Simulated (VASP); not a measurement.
# I (P6_3/mmc) in VASP: single point with PBE

Aim: the single point of I with PBE.

Program: VASP 6.6.1. These are calculated values, not measurements. Logs are shortened: lines on timing, memory, paths and dates and some standing lists are left out, and cuts for length are marked.

## Step 1: The cell of the first run

Symmetry: P6_3/mmc, No. 194, hexagonal system. The conventional cell has a = 4.277 Å, b = 4.277 Å, c = 4.903 Å, α = 90.00°, β = 90.00°, γ = 120.00°. Within 4.6 Å of I (site symmetry -6m2) lie 12 I at 3.48 to 4.28 Å.

## Step 2: Single point, PBE

The input, INCAR:

```
SYSTEM = I
PREC = Accurate
ENCUT = 500
EDIFF = 1E-6
ISMEAR = -1
SIGMA = 0.1
LREAL = .False.
LASPH = .True.
NELM = 120
ALGO = Normal
ISIF = 2
LWAVE = .False.
LCHARG = .False.
GGA = PE
NBANDS = 14
GGA_COMPAT = .False.
```

The input, KPOINTS:

```
regular mesh
0
Gamma
  12 12 7
  0 0 0
```

The input, POSCAR:

```
I
1.0
    4.2768053177      0.0000000000      0.0000000000
   -2.1384026588      3.7038220521      0.0000000000
    0.0000000000      0.0000000000      4.9025071113
I
2
Direct
    0.3333333333      0.6666666667      0.2500000000
    0.6666666667      0.3333333333      0.7500000000
```

Potentials or basis: VASP PAW PBE potentials, release 64 (I).

Run with:

```
cat potpaw_PBE.64/I/POTCAR > POTCAR
mpirun -np 1 vasp_std > vasp.out
```

OUTCAR:

```text
SYSTEM = I
   PREC = Accurate
   ENCUT = 500
   EDIFF = 1E-6
   ISMEAR = -1
   LREAL = .False.
   LASPH = .True.
   NELM = 120
   ISIF = 2
   GGA = PE

 ion  position               nearest neighbor table
   1  0.333  0.667  0.250-   2 3.48   2 3.48   2 3.48   2 3.48   2 3.48   2 3.48
   2  0.667  0.333  0.750-   1 3.48   1 3.48   1 3.48   1 3.48   1 3.48   1 3.48

  LATTYP: Found a hexagonal cell.
 ALAT       =     4.2768053177
 C/A-ratio  =     1.1463012102

  Lattice vectors:

 A1 = (   4.2768053177,   0.0000000000,   0.0000000000)
 A2 = (  -2.1384026588,   3.7038220521,   0.0000000000)
 A3 = (   0.0000000000,   0.0000000000,   4.9025071113)

Analysis of symmetry for initial positions (statically):
=====================================================================
 Subroutine PRICEL returns:
 Original cell was already a primitive cell.

 Routine SETGRP: Setting up the symmetry group for a
 hexagonal supercell.

 Subroutine GETGRP returns: Found 24 space group operations
 (whereof 12 operations were pure point group operations)
 out of a pool of 24 trial point group operations.

The static configuration has the point symmetry D_3d.
 The point group associated with its full space group is D_6h.

Analysis of symmetry for dynamics (positions and initial velocities):
=====================================================================
 Subroutine PRICEL returns:
 Original cell was already a primitive cell.

 Routine SETGRP: Setting up the symmetry group for a
 hexagonal supercell.

 Subroutine GETGRP returns: Found 24 space group operations
 (whereof 12 operations were pure point group operations)
 out of a pool of 24 trial point group operations.

The dynamic configuration has the point symmetry D_3d.
 The point group associated with its full space group is D_6h.

 Subroutine INISYM returns: Found 24 space group operations
 (whereof 12 operations are pure point group operations),
 and found     1 'primitive' translations

----------------------------------------------------------------------------------------

                                     Primitive cell

  volume of cell :      77.6583

  direct lattice vectors                    reciprocal lattice vectors
     4.276805318  0.000000000  0.000000000     0.233819388  0.134995686  0.000000000
    -2.138402659  3.703822052  0.000000000     0.000000000  0.269991373  0.000000000
     0.000000000  0.000000000  4.902507111     0.000000000  0.000000000  0.203977267

  length of vectors
     4.276805318  4.276805318  4.902507111     0.269991373  0.269991373  0.203977267

  position of ions in fractional coordinates (direct lattice)
     0.333333333  0.666666667  0.250000000
     0.666666667  0.333333333  0.750000000

  ion indices of the primitive-cell ions
   primitive index   ion index
                 1           1
                 2           2

----------------------------------------------------------------------------------------

 KPOINTS: regular mesh

Automatic generation of k-mesh.
 Grid dimensions read from file:
 generate k-points for:   12   12    7

 Generating k-lattice:

  Cartesian coordinates                     Fractional coordinates (reciprocal lattice)
     0.019484949  0.011249641  0.000000000     0.083333333  0.000000000  0.000000000
     0.000000000  0.022499281  0.000000000     0.000000000  0.083333333  0.000000000
     0.000000000  0.000000000  0.029139610     0.000000000  0.000000000  0.142857143

  Length of vectors
     0.022499281  0.022499281  0.029139610

  Shift w.r.t. Gamma in fractional coordinates (k-lattice)
     0.000000000  0.000000000  0.000000000

 Subroutine IBZKPT returns following result:
 ===========================================

 Found     76 irreducible k-points:

 Following reciprocal coordinates:
            Coordinates               Weight
  0.000000  0.000000  0.000000      1.000000
  0.083333 -0.000000  0.000000      6.000000
  0.166667  0.000000  0.000000      6.000000
  0.250000  0.000000  0.000000      6.000000
  0.333333 -0.000000  0.000000      6.000000
  0.416667  0.000000  0.000000      6.000000
[... 16 lines left out ...]
  0.250000  0.000000  0.142857     12.000000
  0.333333 -0.000000  0.142857     12.000000
 [... further k-points ...]
   k-points           NKPTS =     76   k-points in BZ     NKDIM =     76   number of bands    NBANDS=     14
   number of dos      NEDOS =    301   number of ions     NIONS =      2
   total plane-waves  NPLWV =  36864
   dimension x,y,z NGX =    32 NGY =   32 NGZ =   36
   dimension x,y,z NGXF=    64 NGYF=   64 NGZF=   72
   ions per type =               2
   NGX,Y,Z   is equivalent  to a cutoff of  12.44, 12.44, 12.21 a.u.
   NGXF,Y,Z  is equivalent  to a cutoff of  24.88, 24.88, 24.42 a.u.
 SYSTEM =  I
   PREC   = accura    normal or accurate (medium, high low for compatibility)
   ISTART =      0    job   : 0-new  1-cont  2-samecut
   ICHARG =      2    charge: 1-file 2-atom 10-const
   ISPIN  =      1    spin polarized calculation?
   LNONCOLLINEAR =      F non collinear calculations
   LSORBIT =      F    spin-orbit coupling
   LASPH  =      T    aspherical Exc in radial PAW
   ENCUT  =  500.0 eV  36.75 Ry    6.06 a.u.   7.80  7.80  8.94*2*pi/ulx,y,z
   NELM   =    120;   NELMIN=  2; NELMDL= -5     # of ELM steps
   EDIFF  = 0.1E-05   stopping-criterion for ELM
   LREAL  =      F    real-space projection
   EDIFFG = 0.1E-04   stopping-criterion for IOM
   NSW    =      0    number of steps for IOM
   IBRION =     -1    ionic relax: 0-MD 1-quasi-New 2-CG
   NFREE  =      0    steps in history (QN), initial steepest desc. (CG)
   ISIF   =      2    stress and relaxation
   ISYM   =      2    0-nonsym 1-usesym 2-fastsym
   POTIM  = 0.5000    time-step for ionic-motion
   TEBEG  =    0.0;   TEEND  =   0.0 temperature during run
   PSTRESS=    0.0 pullay stress
   NELECT =      14.0000    total number of electrons
   NUPDOWN=      -1.0000    fix difference up-down
   EMIN   =  10.00;   EMAX   =-10.00  energy-range for DOS
   EFERMI =   0.00;   METHOD = LEGACY
   ISMEAR =    -1;   SIGMA  =   0.10  broadening in eV -4-tet -1-fermi 0-gaus
   EFERMI_NEDOS =   21; number of points for ismear=-14 and -15
   IALGO  =     38    algorithm
   IMIX   =      4    mixing-type and parameters
     AMIX     =   0.40;   BMIX     =  1.00
     AMIX_MAG =   1.60;   BMIX_MAG =  1.00
  volume/ion in A,a.u.               =      38.83       262.03
  Fermi-wavevector in a.u.,A,eV,Ry     =   0.924815  1.747647 11.636831  0.855283
  Thomas-Fermi vector in A             =   2.050602
   LORBIT       =      0    0 simple, 1 ext, 2 COOP (PROOUT), +10 PAW based schemes
   GGA     = PE    functional components
   LHFCALC =     F    Hartree Fock is set to
   AEXX    =    0.0000 exact exchange contribution
   IVDW    =     0    specifies the selected vdW correction
   LEPSILON=     F    determine dielectric tensor
   LRPA    =     F    only Hartree local field effects (RPA)
 non-spin polarized calculation
  energy-cutoff  :      500.00
  volume of cell :       77.66
 maximum number of plane-waves:      1996
 NGX is ok and might be reduce to    32

 number of electron      13.9999999 magnetization

 Free energy of the ion-electron system (eV)
  ---------------------------------------------------
  ext. energy  EPLUGINS =         0.00000000
  ---------------------------------------------------
  free energy    TOTEN  =        -2.34170515 eV

  energy without entropy =       -2.25182957  energy(sigma->0) =       -2.29676736

 E-fermi :   3.6616     XC(G=0):  -8.5457

 val. band max:        3.6561108973   @ k =   0.4167   0.1667   0.0000
 cond. band min:       3.6632848285   @ k =   0.3333   0.1667   0.0000
 fundamental gap:      0.0071739312
 Fermi energy:         3.6616290786

 k-point     1 :       0.0000    0.0000    0.0000
  band No.  band energies     occupation
      1      -9.7567      2.00000
      2      -7.4617      2.00000
      3      -0.2941      2.00000
      4       1.8587      2.00000
      5       1.8587      2.00000
      6       3.5640      1.45285
      7       3.5640      1.45285
      8       4.7398      0.00004
      9       8.2308      0.00000
     10       9.4655      0.00000
     11      11.7809      0.00000
     12      11.7809      0.00000
     13      12.8841      0.00000
     14      12.8841      0.00000

 k-point     2 :       0.0833   -0.0000    0.0000
  band No.  band energies     occupation
      1      -9.7169      2.00000
      2      -7.4834      2.00000
      3      -0.2385      2.00000
      4       1.7167      2.00000
      5       1.7729      2.00000
      6       3.4196      1.83668
      7       3.6209      1.20110
      8       4.6156      0.00014
      9       8.4219      0.00000
     10       9.7467      0.00000
     11      11.3767      0.00000
     12      11.8647      0.00000
     13      12.7178      0.00000
     14      12.8471      0.00000

 k-point     3 :       0.1667    0.0000    0.0000
  band No.  band energies     occupation
      1      -9.6009      2.00000
      2      -7.5509      2.00000
      3      -0.0746      2.00000
      4       1.3648      2.00000
      5       1.5696      2.00000
      6       3.0757      1.99431
      7       3.7416      0.62034
      8       4.2732      0.00441
      9       8.8446      0.00000
     10      10.2563      0.00000
     11      11.0549      0.00000
     12      12.1503      0.00000
     13      12.3710      0.00000
     14      12.5645      0.00000
[... 324 lines left out ...]
 k-point    23 :       0.2500    0.0000    0.1429
  band No.  band energies     occupation
      1      -9.3459      2.00000
      2      -7.7705      2.00000
      3      -0.0137      2.00000
      4       1.3725      2.00000
      5       1.4336      2.00000
      6       2.2514      2.00000
      7       3.6812      0.90250
      8       4.0461      0.04191
      9       9.0876      0.00000
     10      10.6474      0.00000
     11      11.2359      0.00000
     12      11.7591      0.00000
     13      12.5804      0.00000
     14      13.4382      0.00000

 k-point    24 :       0.3333   -0.0000    0.1429
  band No.  band energies     occupation
      1      -9.1301      2.00000
      2      -7.8996      2.00000
      3      -0.0634      2.00000
      4       1.2418      2.00000
      5       1.2572      2.00000
      6       1.8709      2.00000
      7       3.7167      0.73127
      8       3.7393      0.63000
      9       8.7982      0.00000
     10      10.6810      0.00000
     11      11.7578      0.00000
     12      11.8915      0.00000
     13      13.0821      0.00000
     14      13.8747      0.00000

 [... further k-points ...]
[... 5 lines left out ...]
  --------------------------------------------------------------------------------------
  -------------------------------------------------------------------------------------
  Total        0.0154644      0.0154644      0.0087056      0.0000000     -0.0000000     -0.0000000
  in kB        0.3190484      0.3190484      0.1796056      0.0000000     -0.0000000     -0.0000000
  external PRESSURE =       0.2725674 kB  Pullay stress =       0.0000000 kB

 VOLUME and BASIS-vectors are now :
 -----------------------------------------------------------------------------
  energy-cutoff  :      500.00
  volume of cell :       77.66
      direct lattice vectors                 reciprocal lattice vectors
     4.276805318  0.000000000  0.000000000     0.233819388  0.134995686  0.000000000
    -2.138402659  3.703822052  0.000000000     0.000000000  0.269991373  0.000000000
     0.000000000  0.000000000  4.902507111     0.000000000  0.000000000  0.203977267

 POSITION                                       TOTAL-FORCE (eV/Angst)
 -----------------------------------------------------------------------------------
     -0.00000      2.46921      1.22563         0.000000     -0.000000      0.000000
      2.13840      1.23461      3.67688        -0.000000      0.000000      0.000000
 -----------------------------------------------------------------------------------
    total drift:                               -0.000000      0.000000      0.000000

  FREE ENERGIE OF THE ION-ELECTRON SYSTEM (eV)
  ---------------------------------------------------
  free  energy   TOTEN  =        -2.3417051547 eV

  energy  without entropy=       -2.2518295718  energy(sigma->0) =       -2.29676736
```

Wall time 27 s (1 thread of Intel Xeon 8481C, shared host); peak memory 0.21 GiB.

Results:

```
Free energy            : -2.3417 eV
Pressure               : 0.0 GPa
Band gap on the k mesh : zero (bands 7 and 8 overlap by 1.58 eV)
```

Levels at points of the mesh, in eV from the Fermi level:
```
           k point  band 3  band 4  band 5  band 6  band 7  band 8  band 9  band 10  band 11  band 12
(0.00, 0.00, 0.00)   -3.96   -1.80   -1.80   -0.10   -0.10    1.08    4.57     5.80     8.12     8.12
(0.50, 0.00, 0.00)   -3.38   -2.69   -2.60   -1.62   -1.16    0.30    4.55     7.56     7.86     7.99
```

Caveat: spin-orbit coupling is left out, which moves the levels of the heavy elements.
